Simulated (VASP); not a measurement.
# KZnF3 (Pm-3m) in VASP: further runs

Runs on KZnF3. Level: PBE. Tasks: single point, relaxation of cell and atoms.

Everything below comes from runs of VASP 6.6.1. Logs are shortened: lines on timing, memory, paths and dates and some standing lists are left out, and cuts for length are marked.

### 1 The cell of the first run

The structure is cubic, space group Pm-3m (No. 221). Conventional cell: a = 4.127 Å, b = 4.127 Å, c = 4.127 Å, α = 90.00°, β = 90.00°, γ = 90.00°. Within 3.8 Å of K (site symmetry m-3m) lie 12 F at 2.92 Å and 8 Zn at 3.57 Å. Zn (site symmetry m-3m) has 6 F at 2.06 Å within 2.7 Å. F (site symmetry 4/mmm) has 2 Zn at 2.06 Å within 2.7 Å.

### 2 Single point, PBE

File INCAR:

```
ALGO = Normal
EDIFF = 1E-6
ENCUT = 520
GGA = PE
ISIF = 2
ISMEAR = 0
LASPH = True
LCHARG = False
LREAL = False
LWAVE = False
NBANDS = 29
NELM = 80
PREC = Accurate
SIGMA = 0.02
```

File KPOINTS:

```
k-points
0
Gamma
  6 6 6
```

File POSCAR:

```
KZnF3
1.0
    4.1269690018      0.0000000000      0.0000000000
    0.0000000000      4.1269690018      0.0000000000
    0.0000000000      0.0000000000      4.1269690018
K Zn F
1 1 3
Direct
    0.0000000000      0.0000000000      0.0000000000
    0.5000000000      0.5000000000      0.5000000000
    0.0000000000      0.5000000000      0.5000000000
    0.5000000000      0.0000000000      0.5000000000
    0.5000000000      0.5000000000      0.0000000000
```

Potentials or basis: VASP PAW PBE potentials, release 64 (K_sv, Zn, F).

Command:

```bash
> cat potpaw_PBE.64/K_sv/POTCAR potpaw_PBE.64/Zn/POTCAR potpaw_PBE.64/F/POTCAR > POTCAR
> mpirun -np 1 vasp_std > vasp.out
```

OUTCAR:

```text
EDIFF = 1E-6
   ENCUT = 520
   GGA = PE
   ISIF = 2
   ISMEAR = 0
   LASPH = True
   LREAL = False
   NELM = 80
   PREC = Accurate

 ion  position               nearest neighbor table
   1  0.000  0.000  0.000-
   2  0.500  0.500  0.500-   3 2.06   4 2.06   5 2.06   5 2.06   4 2.06   3 2.06
   3  0.000  0.500  0.500-   2 2.06   2 2.06
   4  0.500  0.000  0.500-   2 2.06   2 2.06
   5  0.500  0.500  0.000-   2 2.06   2 2.06

  LATTYP: Found a simple cubic cell.
 ALAT       =     4.1269690018

  Lattice vectors:

 A1 = (   4.1269690018,   0.0000000000,   0.0000000000)
 A2 = (   0.0000000000,   4.1269690018,   0.0000000000)
 A3 = (   0.0000000000,   0.0000000000,   4.1269690018)

Analysis of symmetry for initial positions (statically):
=====================================================================
 Subroutine PRICEL returns:
 Original cell was already a primitive cell.

 Routine SETGRP: Setting up the symmetry group for a
 simple cubic supercell.

 Subroutine GETGRP returns: Found 48 space group operations
 (whereof 48 operations were pure point group operations)
 out of a pool of 48 trial point group operations.

The static configuration has the point symmetry O_h .

Analysis of symmetry for dynamics (positions and initial velocities):
=====================================================================
 Subroutine PRICEL returns:
 Original cell was already a primitive cell.

 Routine SETGRP: Setting up the symmetry group for a
 simple cubic supercell.

 Subroutine GETGRP returns: Found 48 space group operations
 (whereof 48 operations were pure point group operations)
 out of a pool of 48 trial point group operations.

The dynamic configuration has the point symmetry O_h .

 Subroutine INISYM returns: Found 48 space group operations
 (whereof 48 operations are pure point group operations),
 and found     1 'primitive' translations

----------------------------------------------------------------------------------------

                                     Primitive cell

  volume of cell :      70.2900

  direct lattice vectors                    reciprocal lattice vectors
     4.126969002  0.000000000  0.000000000     0.242308580  0.000000000  0.000000000
     0.000000000  4.126969002  0.000000000     0.000000000  0.242308580  0.000000000
     0.000000000  0.000000000  4.126969002     0.000000000  0.000000000  0.242308580

  length of vectors
     4.126969002  4.126969002  4.126969002     0.242308580  0.242308580  0.242308580

  position of ions in fractional coordinates (direct lattice)
     0.000000000  0.000000000  0.000000000
     0.500000000  0.500000000  0.500000000
     0.000000000  0.500000000  0.500000000
     0.500000000  0.000000000  0.500000000
     0.500000000  0.500000000  0.000000000

  ion indices of the primitive-cell ions
   primitive index   ion index
                 1           1
                 2           2
                 3           3
                 4           4
                 5           5

----------------------------------------------------------------------------------------

 KPOINTS: k-points

Automatic generation of k-mesh.
 Grid dimensions read from file:
 generate k-points for:    6    6    6

 Generating k-lattice:

  Cartesian coordinates                     Fractional coordinates (reciprocal lattice)
     0.040384763  0.000000000  0.000000000     0.166666667  0.000000000  0.000000000
     0.000000000  0.040384763  0.000000000     0.000000000  0.166666667  0.000000000
     0.000000000  0.000000000  0.040384763     0.000000000  0.000000000  0.166666667

  Length of vectors
     0.040384763  0.040384763  0.040384763

  Shift w.r.t. Gamma in fractional coordinates (k-lattice)
     0.000000000  0.000000000  0.000000000

 Subroutine IBZKPT returns following result:
 ===========================================

 Found     20 irreducible k-points:

 Following reciprocal coordinates:
            Coordinates               Weight
  0.000000  0.000000  0.000000      1.000000
  0.166667  0.000000  0.000000      6.000000
  0.333333  0.000000  0.000000      6.000000
  0.500000  0.000000  0.000000      3.000000
  0.166667  0.166667  0.000000     12.000000
  0.333333  0.166667  0.000000     24.000000
[... 12 lines left out ...]
  0.500000  0.500000  0.333333      6.000000
  0.500000  0.500000  0.500000      1.000000
   k-points           NKPTS =     20   k-points in BZ     NKDIM =     20   number of bands    NBANDS=     29
   number of dos      NEDOS =    301   number of ions     NIONS =      5
   total plane-waves  NPLWV =  32768
   dimension x,y,z NGX =    32 NGY =   32 NGZ =   32
   dimension x,y,z NGXF=    64 NGYF=   64 NGZF=   64
   ions per type =               1   1   3
   NGX,Y,Z   is equivalent  to a cutoff of  12.89, 12.89, 12.89 a.u.
   NGXF,Y,Z  is equivalent  to a cutoff of  25.78, 25.78, 25.78 a.u.
 SYSTEM =  unknown system
   PREC   = accura    normal or accurate (medium, high low for compatibility)
   ISTART =      0    job   : 0-new  1-cont  2-samecut
   ICHARG =      2    charge: 1-file 2-atom 10-const
   ISPIN  =      1    spin polarized calculation?
   LNONCOLLINEAR =      F non collinear calculations
   LSORBIT =      F    spin-orbit coupling
   LASPH  =      T    aspherical Exc in radial PAW
   ENCUT  =  520.0 eV  38.22 Ry    6.18 a.u.   7.67  7.67  7.67*2*pi/ulx,y,z
   NELM   =     80;   NELMIN=  2; NELMDL= -5     # of ELM steps
   EDIFF  = 0.1E-05   stopping-criterion for ELM
   LREAL  =      F    real-space projection
   EDIFFG = 0.1E-04   stopping-criterion for IOM
   NSW    =      0    number of steps for IOM
   IBRION =     -1    ionic relax: 0-MD 1-quasi-New 2-CG
   NFREE  =      0    steps in history (QN), initial steepest desc. (CG)
   ISIF   =      2    stress and relaxation
   ISYM   =      2    0-nonsym 1-usesym 2-fastsym
   POTIM  = 0.5000    time-step for ionic-motion
   TEBEG  =    0.0;   TEEND  =   0.0 temperature during run
   PSTRESS=    0.0 pullay stress
   NELECT =      42.0000    total number of electrons
   NUPDOWN=      -1.0000    fix difference up-down
   EMIN   =  10.00;   EMAX   =-10.00  energy-range for DOS
   EFERMI =   0.00;   METHOD = LEGACY
   ISMEAR =     0;   SIGMA  =   0.02  broadening in eV -4-tet -1-fermi 0-gaus
   EFERMI_NEDOS =   21; number of points for ismear=-14 and -15
   IALGO  =     38    algorithm
   IMIX   =      4    mixing-type and parameters
     AMIX     =   0.40;   BMIX     =  1.00
     AMIX_MAG =   1.60;   BMIX_MAG =  1.00
  volume/ion in A,a.u.               =      14.06        94.87
  Fermi-wavevector in a.u.,A,eV,Ry     =   1.378881  2.605707 25.868923  1.901312
  Thomas-Fermi vector in A             =   2.503902
   LORBIT       =      0    0 simple, 1 ext, 2 COOP (PROOUT), +10 PAW based schemes
   GGA     = PE    functional components
   LHFCALC =     F    Hartree Fock is set to
   AEXX    =    0.0000 exact exchange contribution
   IVDW    =     0    specifies the selected vdW correction
   LEPSILON=     F    determine dielectric tensor
   LRPA    =     F    only Hartree local field effects (RPA)
 non-spin polarized calculation
 Gauss-broadening in eV      SIGMA  =   0.02
  energy-cutoff  :      520.00
  volume of cell :       70.29
 maximum number of plane-waves:      1924
 NGX is ok and might be reduce to    32

 number of electron      41.9999992 magnetization

 Free energy of the ion-electron system (eV)
  ---------------------------------------------------
  ext. energy  EPLUGINS =         0.00000000
  ---------------------------------------------------
  free energy    TOTEN  =       -20.33156139 eV

  energy without entropy =      -20.33156139  energy(sigma->0) =      -20.33156139

 E-fermi :  -1.1271     XC(G=0):  -9.5904

 val. band max:       -1.3192247996   @ k =   0.5000   0.5000   0.5000
 cond. band min:       2.3327880585   @ k =   0.0000   0.0000   0.0000
 fundamental gap:      3.6520128581
 Fermi energy:        -1.1270841504

 k-point     1 :       0.0000    0.0000    0.0000
  band No.  band energies     occupation
      1     -28.2317      2.00000
      2     -22.4697      2.00000
      3     -21.9174      2.00000
      4     -21.9174      2.00000
      5     -11.7100      2.00000
      6     -11.7100      2.00000
[... 21 lines left out ...]
     28       9.8465      0.00000
     29      12.4991      0.00000

 k-point     2 :       0.1667    0.0000    0.0000
  band No.  band energies     occupation
      1     -28.2278      2.00000
      2     -22.4409      2.00000
      3     -21.9433      2.00000
      4     -21.9158      2.00000
      5     -11.7120      2.00000
      6     -11.7014      2.00000
[... 21 lines left out ...]
     28       9.9176      0.00000
     29      12.3019      0.00000

 k-point     3 :       0.3333    0.0000    0.0000
  band No.  band energies     occupation
      1     -28.2200      2.00000
      2     -22.3696      2.00000
      3     -22.0072      2.00000
      4     -21.9135      2.00000
      5     -11.7160      2.00000
      6     -11.6842      2.00000
[... 21 lines left out ...]
     28      10.0722      0.00000
     29      11.9449      0.00000

 k-point     4 :       0.5000    0.0000    0.0000
  band No.  band energies     occupation
      1     -28.2160      2.00000
      2     -22.3226      2.00000
      3     -22.0501      2.00000
      4     -21.9115      2.00000
      5     -11.7178      2.00000
      6     -11.6755      2.00000
[... 21 lines left out ...]
     28      10.8073      0.00000
     29      11.2124      0.00000

 k-point     5 :       0.1667    0.1667    0.0000
  band No.  band energies     occupation
      1     -28.2242      2.00000
      2     -22.4105      2.00000
      3     -21.9536      2.00000
      4     -21.9290      2.00000
      5     -11.7243      2.00000
      6     -11.6935      2.00000
[... 21 lines left out ...]
     28       9.9350      0.00000
     29      11.8976      0.00000
[... 382 lines left out ...]
     28      10.2212      0.00000
     29      11.6050      0.00000

 k-point    18 :       0.5000    0.3333    0.3333
  band No.  band energies     occupation
      1     -28.2004      2.00000
      2     -22.1184      2.00000
      3     -22.0524      2.00000
      4     -22.0140      2.00000
      5     -11.8058      2.00000
      6     -11.7980      2.00000
[... 21 lines left out ...]
     28      11.1165      0.00000
     29      11.2416      0.00000

 k-point    19 :       0.5000    0.5000    0.3333
  band No.  band energies     occupation
      1     -28.1980      2.00000
      2     -22.0634      2.00000
      3     -22.0506      2.00000
      4     -22.0506      2.00000
      5     -11.8219      2.00000
      6     -11.8219      2.00000
[... 21 lines left out ...]
     28      11.4501      0.00000
     29      11.4691      0.00000

 k-point    20 :       0.5000    0.5000    0.5000
  band No.  band energies     occupation
      1     -28.1960      2.00000
      2     -22.0477      2.00000
      3     -22.0477      2.00000
      4     -22.0477      2.00000
      5     -11.8390      2.00000
      6     -11.8390      2.00000
[... 21 lines left out ...]
     28      11.2654      0.00000
     29      11.9541      0.00000

------------------------ aborting loop because EDIFF is reached ----------------------------------------

  FORCE on cell =-STRESS in cart. coord.  units (eV):
  Direction    XX          YY          ZZ          XY          YZ          ZX
  --------------------------------------------------------------------------------------
  -------------------------------------------------------------------------------------
  Total        0.1235153      0.1235153      0.1235153      0.0000000     -0.0000000      0.0000000
  in kB        2.8153847      2.8153847      2.8153847      0.0000000     -0.0000000      0.0000000
  external PRESSURE =       2.8153847 kB  Pullay stress =       0.0000000 kB

 VOLUME and BASIS-vectors are now :
 -----------------------------------------------------------------------------
  energy-cutoff  :      520.00
  volume of cell :       70.29
      direct lattice vectors                 reciprocal lattice vectors
     4.126969002  0.000000000  0.000000000     0.242308580  0.000000000  0.000000000
     0.000000000  4.126969002  0.000000000     0.000000000  0.242308580  0.000000000
     0.000000000  0.000000000  4.126969002     0.000000000  0.000000000  0.242308580

 POSITION                                       TOTAL-FORCE (eV/Angst)
 -----------------------------------------------------------------------------------
      0.00000      0.00000      0.00000         0.000000      0.000000      0.000000
      2.06348      2.06348      2.06348         0.000000      0.000000      0.000000
      0.00000      2.06348      2.06348         0.000000      0.000000      0.000000
      2.06348      0.00000      2.06348         0.000000      0.000000      0.000000
      2.06348      2.06348      0.00000         0.000000      0.000000      0.000000
 -----------------------------------------------------------------------------------
    total drift:                                0.000000     -0.000000     -0.000000

  FREE ENERGIE OF THE ION-ELECTRON SYSTEM (eV)
  ---------------------------------------------------
  free  energy   TOTEN  =       -20.3315613915 eV

  energy  without entropy=      -20.3315613915  energy(sigma->0) =      -20.33156139
```

Run time: 28 s. Hardware: 1 thread of Intel Xeon 8481C, shared host; peak memory 0.2 GiB.

Results:

- Free energy: -20.3316 eV
- Pressure: 0.3 GPa
- Band gap on the k mesh: 3.65 eV (least direct gap 5.19 eV)

### 3 Single point, PBE

This run uses another cell than the first one, of 13.26 Å³/atom.

File INCAR:

```
SYSTEM = KZnF3
PREC = Accurate
ENCUT = 520
EDIFF = 1E-7
ISMEAR = 0
SIGMA = 0.1
LREAL = .FALSE.
LASPH = .TRUE.
NELM = 80
ALGO = Normal
ISIF = 2
LWAVE = .FALSE.
LCHARG = .FALSE.
GGA = PE
NBANDS = 29
```

File KPOINTS:

```
Automatic mesh
0
G
  4 4 4
  0 0 0
```

Changes to POSCAR since step 2:

```diff
@@ -2,5 +2,5 @@
 1.0
-    4.1269690018      0.0000000000      0.0000000000
-    0.0000000000      4.1269690018      0.0000000000
-    0.0000000000      0.0000000000      4.1269690018
+    4.0474167900      0.0000000000      0.0000000000
+    0.0000000000      4.0474167900      0.0000000000
+    0.0000000000      0.0000000000      4.0474167900
 K Zn F
```

Potentials or basis: VASP PAW PBE potentials, release 64 (K_sv, Zn, F).

Command:

```bash
> cat potpaw_PBE.64/K_sv/POTCAR potpaw_PBE.64/Zn/POTCAR potpaw_PBE.64/F/POTCAR > POTCAR
> mpirun -np 1 vasp_std > vasp.out
```

It took 27 s on 1 thread of Intel Xeon 8481C, shared host; peak memory 0.18 GiB.

It converged, with:

```yaml
Free_energy: -20.2607 eV
Pressure: 5.1 GPa
Band_gap_on_the_k_mesh: 3.80 eV (least direct gap 5.66 eV)
```

Levels at points of the mesh, in eV from the valence-band top:
| k point | band 17 | band 18 | band 19 | band 20 | band 21 | band 22 | band 23 | band 24 | band 25 | band 26 |
| --- | --- | --- | --- | --- | --- | --- | --- | --- | --- | --- |
| (0.00, 0.00, 0.00) | -2.08 | -2.08 | -1.87 | -1.87 | -1.87 | 3.80 | 8.69 | 8.69 | 9.41 | 11.02 |
| (0.50, 0.00, 0.00) | -2.04 | -2.04 | -1.71 | -1.71 | -1.58 | 6.57 | 8.30 | 9.64 | 11.08 | 11.08 |
| (0.50, 0.50, 0.00) | -2.06 | -1.80 | -1.80 | -1.52 | 0.00 | 8.05 | 10.12 | 10.16 | 10.16 | 11.43 |
| (0.50, 0.50, 0.50) | -1.50 | -1.50 | -1.50 | 0.00 | 0.00 | 8.42 | 8.42 | 8.42 | 10.24 | 12.25 |

Caveat: the cell stands under pressure. A k mesh can miss the band edges.

### 4 Relaxation of cell and atoms, PBE

File INCAR:

```
PREC     = Accurate       # precision mode
ENCUT    = 600            # plane-wave cutoff, eV
EDIFF    = 1E-6           # SCF threshold, eV
ISMEAR   = 0              # smearing method
SIGMA    = 0.02           # smearing width, eV
LREAL    = F              # projectors in reciprocal space
LASPH    = T              # aspherical terms in the spheres
NELM     = 80             # most SCF steps
ALGO     = Normal         # electronic algorithm
ISIF     = 3              # what is computed and relaxed
LWAVE    = F              # write WAVECAR
LCHARG   = F              # write CHGCAR
GGA      = PE             # functional
IBRION   = 2              # ionic algorithm
NSW      = 100            # ionic steps
EDIFFG   = -0.01          # ionic threshold
```

File KPOINTS:

```
Automatic mesh
0
Gamma
  6 6 6
```

Changes to POSCAR since step 3:

```diff
@@ -2,5 +2,5 @@
 1.0
-    4.0474167900      0.0000000000      0.0000000000
-    0.0000000000      4.0474167900      0.0000000000
-    0.0000000000      0.0000000000      4.0474167900
+    4.1261013945      0.0000000000      0.0000000000
+    0.0000000000      4.1261013945      0.0000000000
+    0.0000000000      0.0000000000      4.1261013945
 K Zn F
```

Command:

```bash
> cat potpaw_PBE.64/K_sv/POTCAR potpaw_PBE.64/Zn/POTCAR potpaw_PBE.64/F/POTCAR > POTCAR
> mpirun -np 1 vasp_std > vasp.out
```

Wall time 28 s (1 thread of Intel Xeon 8481C, shared host); peak memory 0.23 GiB.

It converged, with:

- Free energy: -20.3374 eV
- Pressure after relaxing: 0.0 GPa
- Band gap on the k mesh: 3.65 eV (least direct gap 5.20 eV)

Final structure:
```
K Zn F
1.0
     4.12610    0.00000    0.00000
     0.00000    4.12610    0.00000
     0.00000    0.00000    4.12610
K Zn F
1 1 3
Direct
  0.00000 0.00000 0.00000
  0.50000 0.50000 0.50000
  0.00000 0.50000 0.50000
  0.50000 0.00000 0.50000
  0.50000 0.50000 0.00000
```

Levels at points of the mesh, in eV from the valence-band top:
```
           k point  band 19  band 20  band 21  band 22  band 23  band 24
(0.00, 0.00, 0.00)    -1.54    -1.54    -1.54     3.65     8.92     8.92
(0.50, 0.00, 0.00)    -1.55    -1.47    -1.47     6.29     8.25     9.81
(0.50, 0.50, 0.00)    -1.55    -1.20     0.00     7.79     9.97     9.97
(0.50, 0.50, 0.50)    -1.19     0.00     0.00     8.49     8.49     8.49
```

Caveat: the relaxation stopped at its first step, so nothing moved. A k mesh can miss the band edges.

[end of part 1 of 2]
